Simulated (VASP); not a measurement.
Write the native input for VASP 6.6.1 that does the following.

```
Task                   : single point
Functional             : PBE
Potentials or basis    : VASP PAW PBE potentials, release 64 (Cd, Si, P)
Cutoff                 : 500 eV
k mesh                 : 2 × 2 × 2, shifted
Occupations            : gaussian, width 0.1 eV
Spin                   : no spin polarisation
Dipole correction      : no
Further INCAR settings : ALGO = Normal; EDIFF = 1e-06; NBANDS = 66; ISYM = 0
```

The structure of CdSiP2 lies in POSCAR:

```
CdSiP2
1.0
    2.8436137418      2.8436137418     -5.2485579018
    2.8436137418      2.8436137418      5.2485579018
    5.6872274836     -5.6872274836      0.0000000000
Cd Si P
4 4 8
Direct
    0.0000000000      0.5000000000      0.7500000000
    0.5000000000      0.0000000000      0.2500000000
    0.0000000000      0.0000000000      0.0000000000
    0.5000000000      0.5000000000      0.5000000000
    0.5000000000      0.5000000000      0.0000000000
    0.0000000000      0.0000000000      0.5000000000
    0.0000000000      0.5000000000      0.2500000000
    0.5000000000      0.0000000000      0.7500000000
    0.6015641500      0.8515641500      0.9765641500
    0.1015641500      0.3515641500      0.4765641500
    0.6484358500      0.3984358500      0.2265641500
    0.1484358500      0.8984358500      0.7265641500
    0.1484358500      0.3984358500      0.0234358500
    0.6484358500      0.8984358500      0.5234358500
    0.6015641500      0.3515641500      0.7734358500
    0.1015641500      0.8515641500      0.2734358500
```

One way to write it, as run:

INCAR

```
PREC = Accurate
ENCUT = 500
EDIFF = 1E-6
ISMEAR = 0
SIGMA = 0.1
LREAL = False
LASPH = True
NELM = 120
ALGO = Normal
ISIF = 2
LWAVE = False
LCHARG = False
GGA = PE
ISYM = 0
NBANDS = 66
GGA_COMPAT = False
```

KPOINTS

```
Automatic mesh
0
Gamma
  2 2 2
  0.5 0.5 0.5
```

Potentials or basis: VASP PAW PBE potentials, release 64 (Cd, Si, P).

The run is started by

```sh
$ cat potpaw_PBE.64/Cd/POTCAR potpaw_PBE.64/Si/POTCAR potpaw_PBE.64/P/POTCAR > POTCAR
$ mpirun -np 1 vasp_std > vasp.out
```

It gave:

The pressure is 1.7 GPa and the largest force is 0.133 eV/Å. The band gap on the k mesh is 2.30 eV.

Wall time 67 s on 1 thread of Intel(R) Xeon(R) 6975P-C (Granite Rapids) (shared host), peak memory 0.36 GiB.
